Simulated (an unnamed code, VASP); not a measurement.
# Two plane-wave programs on As

The input INCAR:

```
SYSTEM = As
PREC = Accurate
ENCUT = 510
EDIFF = 1E-7
ISMEAR = -1
SIGMA = 0.08
LREAL = .False.
LASPH = .True.
NELM = 120
ALGO = Normal
ISIF = 3
LWAVE = .False.
LCHARG = .False.
GGA = PS
IBRION = 2
NSW = 60
EDIFFG = -0.005
GGA_COMPAT = .False.
NELMIN = 4
```

KPOINTS

```
Automatic mesh
0
Gamma
  11 11 11
  0 0 0
```

File POSCAR:

```
As
1.0
    0.0000000000      2.8744485395      2.8744485395
    2.8744485395      0.0000000000      2.8744485395
    2.8744485395      2.8744485395      0.0000000000
As
2
Direct
   -0.1250000000     -0.1250000000     -0.1250000000
    0.1250000000      0.1250000000      0.1250000000
```

Input for the unnamed code:

```yaml
crystal:
  lattice:
    - [0.0, 2.8744485395, 2.8744485395]
    - [2.8744485395, 0.0, 2.8744485395]
    - [2.8744485395, 2.8744485395, 0.0]
  atoms:
    - { symbol: As, position: [-0.125, -0.125, -0.125] }
    - { symbol: As, position: [0.125, 0.125, 0.125] }
kpoints:
  mp_grid: { grid: [11, 11, 11] }
scf:
  occupations: { method: fermi_dirac, width: 0.08 }
hamiltonian:
  xc: pbesol
  pseudopotentials: { kind: paw }
output:
  forces: true
  stress: true
relax:
  f_tol: 0.005
  max_steps: 40
  cell: {}
```

Alike in both runs: task relaxation of cell and atoms; functional PBEsol; k mesh 11 × 11 × 11; occupations fermi-dirac, width 0.08 eV; no spin polarisation.

|  | VASP | unnamed code |
| --- | --- | --- |
| version | VASP 6.6.1 | unnamed code |
| potentials or method | VASP PAW PBE potentials, release 64 (As_d) | PAW with the unnamed code's default frozen-core files, scalar-relativistic |
| plane-wave cutoff (eV) | 510 | 420 |
| valence electrons in the cell | 30 | 30 |

|  | VASP | unnamed code | unnamed code less VASP |
| --- | --- | --- | --- |
| relaxed volume (Å³/atom) | 27.07 | 27.03 | -0.033 |
| relaxed length of the cell vector where the two differ most in proportion (Å) | 4.246 | 4.244 | -0.0017 |

VASP's potentials were made for PBE, not for PBEsol.

How long it took:

- unnamed code: 12 s of wall time on 1 thread of an Arm Neoverse V1, started by `dft run input.yaml --threads 1 --pin off --max-ram 2048MiB --backend cpu --events-out ev --progress --plain --runs-dir out`.

Each run was timed once on a host shared with other jobs, which can slow it. The unnamed code's time covers its whole relaxation, of 5 steps. The unnamed code was a development build. These times show the scale of the cost.
